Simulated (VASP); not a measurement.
Here is a VASP 6.6.1 calculation.

Contents of INCAR:

```
  PREC = Accurate
  ENCUT = 520
  EDIFF = 1E-6
  ISMEAR = 0
  SIGMA = 0.05
  LREAL = F
  LASPH = T
  NELM = 150
  ALGO = Normal
  ISIF = 2
  LWAVE = F
  LCHARG = T
  ISPIN = 2
  MAGMOM = 0.95 0.95 0.95 0.95 0 0 0 0 0 0
  LORBIT = 11
  LMAXMIX = 4
  GGA = PE
  LELF = T
  LVHAR = T
  NBANDS = 49
```

Contents of KPOINTS:

```
Automatic mesh
0
Gamma
  6 6 6
```

Contents of POSCAR:

```
Fe2O3
1.0
    2.3865028533      1.3778480648      4.4345385293
   -2.3865028533      1.3778480648      4.4345385293
    0.0000000000     -2.7556961296      4.4345385293
Fe O
4 6
Direct
    0.3454541915      0.3454541915      0.3454541915
    0.1545458085      0.1545458085      0.1545458085
    0.6545458085      0.6545458085      0.6545458085
    0.8454541915      0.8454541915      0.8454541915
    0.5632180992      0.9367819008      0.2500000000
    0.2500000000      0.5632180992      0.9367819008
    0.9367819008      0.2500000000      0.5632180992
    0.4367819008      0.0632180992      0.7500000000
    0.7500000000      0.4367819008      0.0632180992
    0.0632180992      0.7500000000      0.4367819008
```

Potentials or basis: VASP PAW PBE potentials, release 64 (Fe, O).

Launch:

```sh
$ cat potpaw_PBE.64/Fe/POTCAR potpaw_PBE.64/O/POTCAR > POTCAR
$ mpirun -np 1 vasp_std > vasp.out
```

(1) Estimate the band gap on the k mesh.

(2) Predict the net moment.

(3) Predict the pressure.

## Answers

(1) zero (filled and empty bands overlap).

(2) 4.00 μB per cell.

(3) 1.7 GPa.

Caveat: semilocal functionals often make such compounds metallic where correlation or magnetic order opens a gap, which also shifts bond lengths.

Timing: the PBE single point behind this (10 atoms in its input) took 7.9 min (wall time) on one MPI rank of Intel Xeon (Emerald Rapids). The host was shared with other jobs, which can slow a run.
